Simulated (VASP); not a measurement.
# TaAs (Fdd2) in VASP: single point with PBE

Aim: the single point of TaAs with PBE.

All numbers are computed with VASP 6.6.1; they aren't measurements. Logs are shortened: lines on timing, memory, paths and dates and some standing lists are left out, and cuts for length are marked.

### 1 The cell of the first run

It takes space group Fdd2 (No. 43, orthorhombic). The conventional cell has a = 4.773 Å, b = 4.967 Å, c = 11.736 Å, α = 90.00°, β = 90.00°, γ = 90.00°. Ta (site symmetry 2) has 6 As at 2.58 to 2.67 Å and 8 Ta at 3.40 to 3.44 Å within 3.5 Å. As (site symmetry 2) has 6 Ta at 2.58 to 2.67 Å and 8 As at 3.40 to 3.44 Å within 3.5 Å.

### 2 Single point, PBE

Input file INCAR:

```
  PREC = Accurate
  ENCUT = 520
  EDIFF = 1E-7
  ISMEAR = -1
  SIGMA = 0.05
  LREAL = False
  LASPH = True
  NELM = 100
  ALGO = Normal
  ISIF = 2
  LWAVE = False
  LCHARG = True
  GGA = PE
  LELF = True
  LVHAR = True
  NBANDS = 24
```

Input file KPOINTS:

```
regular mesh
0
Gamma
  9 9 9
```

Input file POSCAR:

```
TaAs
1.0
   -1.7562496294      1.7562496294      5.8679415361
    1.7562496294     -1.7562496294      5.8679415361
    1.6873770950      1.6873770950     -5.8679415361
Ta As
2 2
Direct
    0.4998936174      0.4998936174      0.0000000000
    0.2498936174      0.7498936174      0.5000000000
    0.0827058026      0.0827058026      0.0000000000
    0.8327058026      0.3327058026      0.5000000000
```

Potentials or basis: VASP PAW PBE potentials, release 64 (Ta_pv, As).

On the command line:

```
> cat potpaw_PBE.64/Ta_pv/POTCAR potpaw_PBE.64/As/POTCAR > POTCAR
> mpirun -np 1 vasp_std > vasp.out
```

OUTCAR:

```text
PREC = Accurate
   ENCUT = 520
   EDIFF = 1E-7
   ISMEAR = -1
   LREAL = False
   LASPH = True
   NELM = 100
   ISIF = 2
   GGA = PE

 ion  position               nearest neighbor table
   1  0.500  0.500  0.000-   3 2.58   3 2.58   4 2.61   4 2.61   3 2.67   3 2.67   2 3.40   2 3.40
                             2 3.40   2 3.40
   2  0.250  0.750  0.500-   4 2.58   4 2.58   3 2.61   3 2.61   4 2.67   4 2.67   1 3.40   1 3.40
                             1 3.40   1 3.40
   3  0.083  0.083  0.000-   1 2.58   1 2.58   2 2.61   2 2.61   1 2.67   1 2.67
   4  0.833  0.333  0.500-   2 2.58   2 2.58   1 2.61   1 2.61   2 2.67   2 2.67

  LATTYP: Found a face centered orthorhombic cell.
 ALAT       =     4.7726231452
 B/A-ratio  =     1.0408163265
 C/A-ratio  =     2.4590005779

  Lattice vectors:

 A1 = (  -1.7562496294,   1.7562496294,   5.8679415361)
 A2 = (   1.6873770950,   1.6873770950,   5.8679415361)
 A3 = (  -0.0688725344,   3.4436267244,   0.0000000000)

Analysis of symmetry for initial positions (statically):
=====================================================================
 Subroutine PRICEL returns:
 Original cell was already a primitive cell.

 Routine SETGRP: Setting up the symmetry group for a
 face centered orthorhombic supercell.

 Subroutine GETGRP returns: Found  4 space group operations
 (whereof  2 operations were pure point group operations)
 out of a pool of  8 trial point group operations.

The static configuration has the point symmetry C_2 .
 The point group associated with its full space group is C_2v.

Analysis of symmetry for dynamics (positions and initial velocities):
=====================================================================
 Subroutine PRICEL returns:
 Original cell was already a primitive cell.

 Routine SETGRP: Setting up the symmetry group for a
 face centered orthorhombic supercell.

 Subroutine GETGRP returns: Found  4 space group operations
 (whereof  2 operations were pure point group operations)
 out of a pool of  8 trial point group operations.

The dynamic configuration has the point symmetry C_2 .
 The point group associated with its full space group is C_2v.

 Subroutine INISYM returns: Found  4 space group operations
 (whereof  2 operations are pure point group operations),
 and found     1 'primitive' translations

----------------------------------------------------------------------------------------

                                     Primitive cell

  volume of cell :      69.5575

  direct lattice vectors                    reciprocal lattice vectors
    -1.756249629  1.756249629  5.867941536     0.005810154  0.290507723  0.085208756
     1.756249629 -1.756249629  5.867941536     0.290507723  0.005810154  0.085208756
     1.687377095  1.687377095 -5.867941536     0.296317878  0.296317878  0.000000000

  length of vectors
     6.371935608  6.371935608  6.334605023     0.302801961  0.302801961  0.419056762

  position of ions in fractional coordinates (direct lattice)
     0.499893617  0.499893617  0.000000000
     0.249893617  0.749893617  0.500000000
     0.082705803  0.082705803  0.000000000
     0.832705803  0.332705803  0.500000000

  ion indices of the primitive-cell ions
   primitive index   ion index
                 1           1
                 2           2
                 3           3
                 4           4

----------------------------------------------------------------------------------------

 KPOINTS: regular mesh

Automatic generation of k-mesh.
 Grid dimensions read from file:
 generate k-points for:    9    9    9

 Generating k-lattice:

  Cartesian coordinates                     Fractional coordinates (reciprocal lattice)
     0.000645573  0.032278636  0.009467640     0.111111111  0.000000000  0.000000000
     0.032278636  0.000645573  0.009467640     0.000000000  0.111111111  0.000000000
     0.032924209  0.032924209  0.000000000     0.000000000  0.000000000  0.111111111

  Length of vectors
     0.033644662  0.033644662  0.046561862

  Shift w.r.t. Gamma in fractional coordinates (k-lattice)
     0.000000000  0.000000000  0.000000000

 Subroutine IBZKPT returns following result:
 ===========================================

 Found    125 irreducible k-points:

 Following reciprocal coordinates:
            Coordinates               Weight
  0.000000  0.000000  0.000000      1.000000
  0.111111 -0.000000  0.000000      8.000000
  0.222222  0.000000  0.000000      8.000000
  0.333333 -0.000000  0.000000      8.000000
  0.444444  0.000000  0.000000      8.000000
  0.111111  0.111111  0.000000      4.000000
[... 16 lines left out ...]
 -0.333333  0.333333  0.000000      2.000000
  0.444444  0.444444  0.000000      4.000000
 [... further k-points ...]
   k-points           NKPTS =    125   k-points in BZ     NKDIM =    125   number of bands    NBANDS=     24
   number of dos      NEDOS =    301   number of ions     NIONS =      4
   total plane-waves  NPLWV = 110592
   dimension x,y,z NGX =    48 NGY =   48 NGZ =   48
   dimension x,y,z NGXF=    96 NGYF=   96 NGZF=   96
   ions per type =               2   2
   NGX,Y,Z   is equivalent  to a cutoff of  12.52, 12.52, 12.60 a.u.
   NGXF,Y,Z  is equivalent  to a cutoff of  25.05, 25.05, 25.19 a.u.
 SYSTEM =  unknown system
   PREC   = accura    normal or accurate (medium, high low for compatibility)
   ISTART =      0    job   : 0-new  1-cont  2-samecut
   ICHARG =      2    charge: 1-file 2-atom 10-const
   ISPIN  =      1    spin polarized calculation?
   LNONCOLLINEAR =      F non collinear calculations
   LSORBIT =      F    spin-orbit coupling
   LASPH  =      T    aspherical Exc in radial PAW
   ENCUT  =  520.0 eV  38.22 Ry    6.18 a.u.  11.85 11.85 11.78*2*pi/ulx,y,z
   NELM   =    100;   NELMIN=  2; NELMDL= -5     # of ELM steps
   EDIFF  = 0.1E-06   stopping-criterion for ELM
   LREAL  =      F    real-space projection
   EDIFFG = 0.1E-05   stopping-criterion for IOM
   NSW    =      0    number of steps for IOM
   IBRION =     -1    ionic relax: 0-MD 1-quasi-New 2-CG
   NFREE  =      0    steps in history (QN), initial steepest desc. (CG)
   ISIF   =      2    stress and relaxation
   ISYM   =      2    0-nonsym 1-usesym 2-fastsym
   POTIM  = 0.5000    time-step for ionic-motion
   TEBEG  =    0.0;   TEEND  =   0.0 temperature during run
   PSTRESS=    0.0 pullay stress
   NELECT =      32.0000    total number of electrons
   NUPDOWN=      -1.0000    fix difference up-down
   EMIN   =  10.00;   EMAX   =-10.00  energy-range for DOS
   EFERMI =   0.00;   METHOD = LEGACY
   ISMEAR =    -1;   SIGMA  =   0.05  broadening in eV -4-tet -1-fermi 0-gaus
   EFERMI_NEDOS =   21; number of points for ismear=-14 and -15
   IALGO  =     38    algorithm
   IMIX   =      4    mixing-type and parameters
     AMIX     =   0.40;   BMIX     =  1.00
     AMIX_MAG =   1.60;   BMIX_MAG =  1.00
  volume/ion in A,a.u.               =      17.39       117.35
  Fermi-wavevector in a.u.,A,eV,Ry     =   1.263795  2.388227 21.730937  1.597179
  Thomas-Fermi vector in A             =   2.397134
   LORBIT       =      0    0 simple, 1 ext, 2 COOP (PROOUT), +10 PAW based schemes
   GGA     = PE    functional components
   LHFCALC =     F    Hartree Fock is set to
   AEXX    =    0.0000 exact exchange contribution
   IVDW    =     0    specifies the selected vdW correction
   LEPSILON=     F    determine dielectric tensor
   LRPA    =     F    only Hartree local field effects (RPA)
 non-spin polarized calculation
  energy-cutoff  :      520.00
  volume of cell :       69.56
 maximum number of plane-waves:      1898
   NGX = 23   NGY = 23   NGZ = 23

 number of electron      32.0000002 magnetization

 Free energy of the ion-electron system (eV)
  ---------------------------------------------------
  ext. energy  EPLUGINS =         0.00000000
  ---------------------------------------------------
  free energy    TOTEN  =       -35.03676637 eV

  energy without entropy =      -35.03084859  energy(sigma->0) =      -35.03380748

 E-fermi :   6.9773     XC(G=0): -11.9095

 val. band max:        6.9354844346   @ k =  -0.1111  -0.4444   0.1111
 cond. band min:       6.9824156178   @ k =  -0.3333   0.4444   0.3333
 fundamental gap:      0.0469311832
 Fermi energy:         6.9773341308

 k-point     1 :       0.0000    0.0000    0.0000
  band No.  band energies     occupation
      1     -28.0020      2.00000
      2     -27.9635      2.00000
      3     -27.9576      2.00000
      4     -27.8104      2.00000
      5     -27.8081      2.00000
      6     -27.7655      2.00000
[... 16 lines left out ...]
     23      11.0624      0.00000
     24      11.1804      0.00000

 k-point     2 :       0.1111   -0.0000    0.0000
  band No.  band energies     occupation
      1     -27.9993      2.00000
      2     -27.9757      2.00000
      3     -27.9586      2.00000
      4     -27.8273      2.00000
      5     -27.8073      2.00000
      6     -27.7673      2.00000
[... 16 lines left out ...]
     23      10.8596      0.00000
     24      11.6071      0.00000

 k-point     3 :       0.2222    0.0000    0.0000
  band No.  band energies     occupation
      1     -28.0344      2.00000
      2     -27.9703      2.00000
      3     -27.9554      2.00000
      4     -27.8689      2.00000
      5     -27.8025      2.00000
      6     -27.7751      2.00000
[... 16 lines left out ...]
     23      11.4122      0.00000
     24      12.6713      0.00000
[... 514 lines left out ...]
 k-point    23 :      -0.3333    0.3333    0.0000
  band No.  band energies     occupation
      1     -28.0708      2.00000
      2     -28.0698      2.00000
      3     -27.9320      2.00000
      4     -27.9119      2.00000
      5     -27.8736      2.00000
      6     -27.7856      2.00000
[... 16 lines left out ...]
     23      11.5782      0.00000
     24      12.6199      0.00000

 k-point    24 :       0.4444    0.4444    0.0000
  band No.  band energies     occupation
      1     -28.0996      2.00000
      2     -28.0991      2.00000
      3     -27.9391      2.00000
      4     -27.9383      2.00000
      5     -27.8326      2.00000
      6     -27.8270      2.00000
[... 16 lines left out ...]
     23      11.4325      0.00000
     24      11.6157      0.00000

 [... further k-points ...]

------------------------ aborting loop because EDIFF is reached ----------------------------------------

  FORCE on cell =-STRESS in cart. coord.  units (eV):
  Direction    XX          YY          ZZ          XY          YZ          ZX
  --------------------------------------------------------------------------------------
  -------------------------------------------------------------------------------------
  Total        1.5373551      1.5373551      0.9565221      3.2274880      0.0000000      0.0000000
  in kB       35.4111982     35.4111982     22.0323817     74.3414540      0.0000000      0.0000000
  external PRESSURE =      30.9515927 kB  Pullay stress =       0.0000000 kB

 VOLUME and BASIS-vectors are now :
 -----------------------------------------------------------------------------
  energy-cutoff  :      520.00
  volume of cell :       69.56
      direct lattice vectors                 reciprocal lattice vectors
    -1.756249629  1.756249629  5.867941536     0.005810154  0.290507723  0.085208756
     1.756249629 -1.756249629  5.867941536     0.290507723  0.005810154  0.085208756
     1.687377095  1.687377095 -5.867941536     0.296317878  0.296317878  0.000000000

 POSITION                                       TOTAL-FORCE (eV/Angst)
 -----------------------------------------------------------------------------------
      0.00000      0.00000      5.86669        -0.000000      0.000000      0.001695
      1.72181     -0.03444      2.93272         0.000000     -0.000000      0.001695
      0.00000      0.00000      0.97063         0.000000      0.000000     -0.001695
     -0.03444      1.72181      3.90460         0.000000      0.000000     -0.001695
 -----------------------------------------------------------------------------------
    total drift:                                0.000000      0.000000     -0.000308

  FREE ENERGIE OF THE ION-ELECTRON SYSTEM (eV)
  ---------------------------------------------------
  free  energy   TOTEN  =       -35.0367663740 eV

  energy  without entropy=      -35.0308485938  energy(sigma->0) =      -35.03380748
```

Wall time 9.9 min (1 thread of Intel Xeon 6975P-C (Granite Rapids), shared host); peak memory 0.43 GiB.

Results:

```
Free energy            : -35.0368 eV
Pressure               : 3.1 GPa
Band gap on the k mesh : zero (filled and empty bands touch)
```

Stress tensor (GPa, compression positive):
```
3.54 7.43 0.00
7.43 3.54 0.00
0.00 0.00 2.20
```

Caveat: the cell stands under pressure; spin-orbit coupling is left out, which moves the levels of the heavy elements.

The gap in the log of VASP goes by the Fermi energy; the results here count the filled bands.